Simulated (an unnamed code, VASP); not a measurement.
PC: VASP beside the unnamed code

```
P C
1.0
     2.53581   -1.48638   -0.02377
     2.53581    1.48638   -0.02377
    -1.71676    0.00000    2.41232
P C
1 1
Cartesian
  0.0000 0.0000 0.0000
  1.6774 0.0000 1.1824
```

Change from the starting cell: species swapped into the MgIn type (C2/m, No. 12).

Alike in both runs: functional PBE; k mesh 7 × 7 × 5; occupations gaussian, width 0.2 eV; no spin polarisation.

The unnamed code relaxed the structure, and its values are those at the end. VASP's run is a single point on that final structure, the one shown.

|  | VASP | unnamed code |
| --- | --- | --- |
| version | VASP 6.6.1 | unnamed code |
| potentials or method | VASP PAW PBE potentials, release 64 (P, C), cutoff 600 eV | scalar-relativistic, plane waves, PAW |
| valence electrons in the cell | 9 | 9 |

```tsv
	VASP	unnamed code	unnamed code less VASP
gap on the k mesh at the Fermi level (eV)	none	none	-
pressure (GPa)	-0.6	-0.2	+0.39
```

A gap of «none» marks a metal or a gap that the smearing closes. The functional is the same, so the differences come from potentials, cutoffs and numerics.

The k mesh is coarse, so the values compare programs but aren't converged.

Run times:

- unnamed code: 16 s of wall time on 1 thread of an Intel Xeon Platinum 8488C (Sapphire Rapids), started by `dft run input.yaml --threads 1 --pin off --max-ram 2560MiB --backend cpu --events-out ev --progress --plain --runs-dir out`.

Each run was timed once on a shared host, so it is rough. The unnamed code's time covers its whole relaxation, of 15 steps. The unnamed code was a development build. These times show the scale of the cost.
